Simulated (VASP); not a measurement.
# As (Fd-3m) in VASP: a series of runs, part 2 of 3

VASP 6.6.1. Earlier steps stand in the parts before.

## Step 3: Relaxation of cell and atoms, LDA, target pressure 31 GPa, at which the enthalpy is minimised

This run uses another cell than the first one, of 16.95 Å³/atom.

INCAR

```
SYSTEM = As
ALGO = Normal
EDIFF = 1E-7
EDIFFG = -0.005
ENCUT = 500
GGA_COMPAT = .FALSE.
IBRION = 2
ISIF = 3
ISMEAR = -1
LASPH = .TRUE.
LCHARG = .FALSE.
LREAL = .FALSE.
LWAVE = .FALSE.
NELM = 120
NELMIN = 4
NSW = 60
PREC = Accurate
PSTRESS = 310.0
SIGMA = 0.1
```

KPOINTS

```
k-points
0
G
  12 12 12
  0 0 0
```

POSCAR

```
As
1.0
    0.0000000000      2.5689700045      2.5689700045
    2.5689700045      0.0000000000      2.5689700045
    2.5689700045      2.5689700045      0.0000000000
As
2
Direct
   -0.1250000000     -0.1250000000     -0.1250000000
    0.1250000000      0.1250000000      0.1250000000
```

Potentials or basis: VASP PAW LDA potentials, release 64 (As).

Launch:

```console
$ cat potpaw_LDA.64/As/POTCAR > POTCAR
$ mpirun -np 1 vasp_std > vasp.out
```

OUTCAR:

```text
SYSTEM = As
   EDIFF = 1E-7
   EDIFFG = -0.005
   ENCUT = 500
   IBRION = 2
   ISIF = 3
   ISMEAR = -1
   LASPH = .TRUE.
   LREAL = .FALSE.
   NELM = 120
   NELMIN = 4
   NSW = 60
   PREC = Accurate
   PSTRESS = 310.0

 ion  position               nearest neighbor table
   1  0.875  0.875  0.875-   2 2.22   2 2.22   2 2.22   2 2.22
   2  0.125  0.125  0.125-   1 2.22   1 2.22   1 2.22   1 2.22

  LATTYP: Found a face centered cubic cell.
 ALAT       =     5.1379400090

  Lattice vectors:

 A1 = (   0.0000000000,   2.5689700045,   2.5689700045)
 A2 = (   2.5689700045,   0.0000000000,   2.5689700045)
 A3 = (   2.5689700045,   2.5689700045,   0.0000000000)

Analysis of symmetry for initial positions (statically):
=====================================================================
 Subroutine PRICEL returns:
 Original cell was already a primitive cell.

 Routine SETGRP: Setting up the symmetry group for a
 face centered cubic supercell.

 Subroutine GETGRP returns: Found 48 space group operations
 (whereof 12 operations were pure point group operations)
 out of a pool of 48 trial point group operations.

The static configuration has the point symmetry D_3d.
 The point group associated with its full space group is O_h .

Analysis of symmetry for dynamics (positions and initial velocities):
=====================================================================
 Subroutine PRICEL returns:
 Original cell was already a primitive cell.

 Routine SETGRP: Setting up the symmetry group for a
 face centered cubic supercell.

 Subroutine GETGRP returns: Found 48 space group operations
 (whereof 12 operations were pure point group operations)
 out of a pool of 48 trial point group operations.

The dynamic configuration has the point symmetry D_3d.
 The point group associated with its full space group is O_h .

 Subroutine INISYM returns: Found 48 space group operations
 (whereof 12 operations are pure point group operations),
 and found     1 'primitive' translations

----------------------------------------------------------------------------------------
[... 132 lines left out ...]

 number of electron      10.0000000 magnetization

 number of electron       9.9999999 magnetization

 Free energy of the ion-electron system (eV)
  ---------------------------------------------------
  ext. energy  EPLUGINS =         0.00000000
  ---------------------------------------------------
  free energy    TOTEN  =        -7.60124930 eV

  energy without entropy =       -7.57460910  energy(sigma->0) =       -7.58792920

------------------------ aborting loop because EDIFF is reached ----------------------------------------

  FORCE on cell =-STRESS in cart. coord.  units (eV):
  Direction    XX          YY          ZZ          XY          YZ          ZX
  --------------------------------------------------------------------------------------
  -------------------------------------------------------------------------------------
  Total       12.2216187     12.2216187     12.2216187     -0.0000000     -0.0000000      0.0000000
  in kB      577.4737098    577.4737098    577.4737098     -0.0000000     -0.0000000      0.0000000
  external PRESSURE =     267.4737098 kB  Pullay stress =     310.0000000 kB
[... 25 lines left out ...]
--------------------------------------- Ionic step        2  -------------------------------------------

 number of electron      10.0000002 magnetization

 E-fermi :   4.0926     XC(G=0):  -9.3960

 val. band max:        3.9798119301   @ k =   0.4167   0.3333   0.0833
 cond. band min:       4.1247231766   @ k =   0.5000   0.3333   0.1667
 fundamental gap:      0.1449112465
 Fermi energy:         4.0925631835

 k-point     1 :       0.0000    0.0000    0.0000
  band No.  band energies     occupation
      1     -10.5866      2.00000
      2      -1.2409      2.00000
      3       1.7147      2.00000
      4       1.7147      2.00000
      5       1.7147      2.00000
      6       4.6129      0.01094
      7       4.6129      0.01094
      8       4.6129      0.01094
      9       8.8806      0.00000
[... 347 lines left out ...]
  energy  without entropy=       -8.9840068569  energy(sigma->0) =       -8.99455368

  enthalpy is  TOTEN    =        -1.4106325243 eV   P V=        7.5944679851

[... ionic steps 4 to 14 ...]

--------------------------------------- Ionic step       15  -------------------------------------------

 number of electron       9.9999997 magnetization

------------------------ aborting loop because EDIFF is reached ----------------------------------------
[... 71 lines left out ...]
--------------------------------------- Ionic step       17  -------------------------------------------

 number of electron       9.9999997 magnetization

 Free energy of the ion-electron system (eV)
  ---------------------------------------------------
  ext. energy  EPLUGINS =         0.00000000
  ---------------------------------------------------
  free energy    TOTEN  =        -8.92512751 eV

  energy without entropy =       -8.90384256  energy(sigma->0) =       -8.91448504

 E-fermi :   6.9591     XC(G=0): -10.4490

 val. band max:        6.9126727599   @ k =   0.2500   0.1667   0.0000
 cond. band min:       7.0164271657   @ k =   0.3333   0.2500   0.0000
 fundamental gap:      0.1037544059
 Fermi energy:         6.9591307711

 k-point     1 :       0.0000    0.0000    0.0000
  band No.  band energies     occupation
      1     -10.1208      2.00000
      2       3.2907      2.00000
      3       3.8233      2.00000
      4       3.8233      2.00000
      5       3.8233      2.00000
      6       7.0400      0.61633
      7       7.0400      0.61633
      8       7.0400      0.61633
      9      11.8842      0.00000
[... 309 lines left out ...]
  energy  without entropy=       -8.9038425635  energy(sigma->0) =       -8.91448504

  enthalpy is  TOTEN    =        -1.4127996941 eV   P V=        7.5123278142

 reached required accuracy - stopping structural energy minimisation
```

OSZICAR:

```text
N       E                     dE             d eps       ncg     rms          rms(c)
DAV:   1     0.276940088334E+02    0.27694E+02   -0.43567E+03  1304   0.919E+02
DAV:   2    -0.683219658347E+01   -0.34526E+02   -0.33720E+02  1931   0.124E+02
DAV:   3    -0.778667280324E+01   -0.95448E+00   -0.94285E+00  1596   0.237E+01
[... 110 lines left out ...]
       N       E                     dE             d eps       ncg     rms          rms(c)
DAV:   1    -0.892513468032E+01   -0.45555E-02   -0.16816E-04  1376   0.756E-02    0.122E-02
DAV:   2    -0.892512946190E+01    0.52184E-05   -0.56368E-06  1354   0.160E-02    0.691E-03
DAV:   3    -0.892512752253E+01    0.19394E-05   -0.54599E-06  1379   0.128E-02    0.128E-03
DAV:   4    -0.892512750825E+01    0.14279E-07   -0.51787E-08   788   0.192E-03
  17 F= -.14127997E+01 E0= -.14021572E+01  d E =-.376328E-04
```

CONTCAR:

```text
As
   1.00000000000000
    -0.0000000000000000    2.6875990233662925    2.6875990233662921
     2.6875990233662925    0.0000000000000000    2.6875990233662921
     2.6875990233662925    2.6875990233662925   -0.0000000000000000
  As
     2
Direct
     0.8750000000000000    0.8750000000000000    0.8750000000000000
     0.1250000000000000    0.1250000000000000    0.1250000000000000

  0.00000000E+00  0.00000000E+00  0.00000000E+00
  0.00000000E+00  0.00000000E+00  0.00000000E+00
```

Wall time 71 s (1 thread of Intel Xeon (Emerald Rapids), shared host); peak memory 0.16 GiB.

Results:

```
Free energy                                                : -8.9251 eV
Relaxed volume                                             : 19.41 Å³/atom
Relaxed cell                                               : a = 3.801 Å, b = 3.801 Å, c = 3.801 Å, α = 60.00°, β = 60.00°, γ = 60.00°
Space group after relaxing (to 0.1 Å)                      : Fd-3m (No. 227)
Energy change on relaxing (the run minimises the enthalpy) : -661.9 meV/atom
Ionic steps                                                : 17
Pressure after relaxing                                    : 31.0 GPa
Band gap on the k mesh                                     : zero (bands 5 and 6 overlap by 3.46 eV)
```

Step by step:
| step | energy change (eV) | largest force (eV/Å) | pressure (GPa) | volume (Å³) |
| --- | --- | --- | --- | --- |
| 1 | 0.0000 | 0.0000 | 57.75 | 33.91 |
| 2 | -2.3590 | 0.0000 | 3.97 | 49.78 |
| 3 | -1.4039 | 0.0000 | 29.34 | 39.25 |
| 4 | -1.3337 | 0.0000 | 30.83 | 38.88 |
| 5 | -1.3135 | 0.0000 | 31.25 | 38.77 |
| 6 | -1.3139 | 0.0000 | 31.24 | 38.77 |
| 7 | -1.3148 | 0.0000 | 31.22 | 38.78 |
| 8 | -1.3148 | 0.0000 | 31.22 | 38.78 |
| 9 | -1.3148 | 0.0000 | 31.22 | 38.78 |
| 10 | -1.3148 | 0.0000 | 31.22 | 38.78 |
| 11 | -1.3149 | 0.0000 | 31.22 | 38.78 |
| 12 | -1.3151 | 0.0000 | 31.22 | 38.78 |
| 13 | -1.3153 | 0.0000 | 31.21 | 38.78 |
| 14 | -1.3159 | 0.0000 | 31.20 | 38.79 |
| 15 | -1.3171 | 0.0000 | 31.18 | 38.79 |
| 16 | -1.3193 | 0.0000 | 31.13 | 38.80 |
| 17 | -1.3239 | 0.0000 | 31.03 | 38.83 |

Final structure:
```cif
data_structure
_symmetry_space_group_name_H-M 'P 1'
_symmetry_Int_Tables_number 1
_cell_length_a 3.8008
_cell_length_b 3.8008
_cell_length_c 3.8008
_cell_angle_alpha 60.000
_cell_angle_beta 60.000
_cell_angle_gamma 60.000
_cell_volume 38.83
loop_
_atom_site_label
_atom_site_type_symbol
_atom_site_fract_x
_atom_site_fract_y
_atom_site_fract_z
_atom_site_occupancy
As1 As 0.87500 0.87500 0.87500 1
As2 As 0.12500 0.12500 0.12500 1
```

Levels at points of the mesh, in eV from the Fermi level:
| k point | band 1 | band 2 | band 3 | band 4 | band 5 | band 6 | band 7 | band 8 | band 9 |
| --- | --- | --- | --- | --- | --- | --- | --- | --- | --- |
| (0.00, 0.00, 0.00) | -17.08 | -3.67 | -3.14 | -3.14 | -3.14 | 0.08 | 0.08 | 0.08 | 4.93 |
| (0.50, 0.00, 0.00) | -14.93 | -11.33 | -4.54 | -4.54 | -2.80 | 1.52 | 1.52 | 5.76 | 8.88 |
| (0.50, 0.50, 0.00) | -12.97 | -12.97 | -6.19 | -6.19 | -1.64 | -1.64 | 7.22 | 7.22 | 9.73 |

Caveat: the cell is relaxed towards a set pressure, so the run minimises the enthalpy, not the energy.

## Step 4: Relaxation of cell and atoms, LDA, target pressure 31 GPa, at which the enthalpy is minimised

INCAR

```
PREC     = Accurate       # precision mode
ENCUT    = 500            # plane-wave cutoff, eV
EDIFF    = 1E-7           # SCF threshold, eV
ISMEAR   = -1             # smearing method
SIGMA    = 0.1            # smearing width, eV
LREAL    = False          # projectors in reciprocal space
LASPH    = True           # aspherical terms in the spheres
NELM     = 120            # most SCF steps
ALGO     = Normal         # electronic algorithm
ISIF     = 3              # what is computed and relaxed
LWAVE    = False          # write WAVECAR
LCHARG   = False          # write CHGCAR
GGA      = CA             # functional
IBRION   = 2              # ionic algorithm
NSW      = 32             # ionic steps
EDIFFG   = -0.005         # ionic threshold
PSTRESS  = 310.0        
GGA_COMPAT= False        
NELMIN   = 4
```

KPOINTS

```
Automatic mesh
0
Gamma
  12 12 12
```

POSCAR

```
As
1.0
    0.0000000000      2.6814274902      2.6814274902
    2.6814274902      0.0000000000      2.6814274902
    2.6814274902      2.6814274902      0.0000000000
As
2
Direct
   -0.1250000000     -0.1250000000     -0.1250000000
    0.1250000000      0.1250000000      0.1250000000
```

Launch:

```console
$ cat potpaw_LDA.64/As/POTCAR > POTCAR
$ mpirun -np 1 vasp_std > vasp.out
```

It took 43 s on 1 thread of Intel Xeon 8481C, shared host; peak memory 0.15 GiB.

The run converged. Its results:

```yaml
Free_energy: -8.9277 eV
Relaxed_volume: 19.42 Å³/atom
Relaxed_cell: a = 3.801 Å, b = 3.801 Å, c = 3.801 Å, α = 60.00°, β = 60.00°, γ = 60.00°
Space_group_after_relaxing_to_0.1_Å: Fd-3m (No. 227)
Energy_change_on_relaxing_the_run_minimises_the_enthalpy: -27.4 meV/atom
Ionic_steps: 3
Pressure_after_relaxing: 31.0 GPa
Band_gap_on_the_k_mesh: zero (bands 5 and 6 overlap by 3.46 eV)
```

Step by step:
```
step  energy change (eV)  largest force (eV/Å)  pressure (GPa)  volume (Å³)
   1              0.0000                0.0000           32.14        38.56
   2             -0.1476                0.0000           29.03        39.33
   3             -0.0548                0.0000           31.00        38.84
```

Final structure:
```xyz
2
Lattice="0.0000 2.6879 2.6879 2.6879 0.0000 2.6879 2.6879 2.6879 0.0000" Properties=species:S:1:pos:R:3 pbc="T T T"
As    4.7038    4.7038    4.7038
As    0.6720    0.6720    0.6720
```

Levels at points of the mesh, in eV from the Fermi level:
```
           k point  band 1  band 2  band 3  band 4  band 5  band 6  band 7  band 8  band 9
(0.00, 0.00, 0.00)  -17.08   -3.67   -3.13   -3.13   -3.13    0.08    0.08    0.08    4.93
(0.50, 0.00, 0.00)  -14.93  -11.32   -4.54   -4.54   -2.80    1.52    1.52    5.76    8.88
(0.50, 0.50, 0.00)  -12.97  -12.97   -6.19   -6.19   -1.64   -1.64    7.22    7.22    9.73
```

Caveat: the cell is relaxed towards a set pressure, so the run minimises the enthalpy, not the energy.

[end of part 2 of 3]

The gap in the log of VASP goes by the Fermi energy; the results here count the filled bands.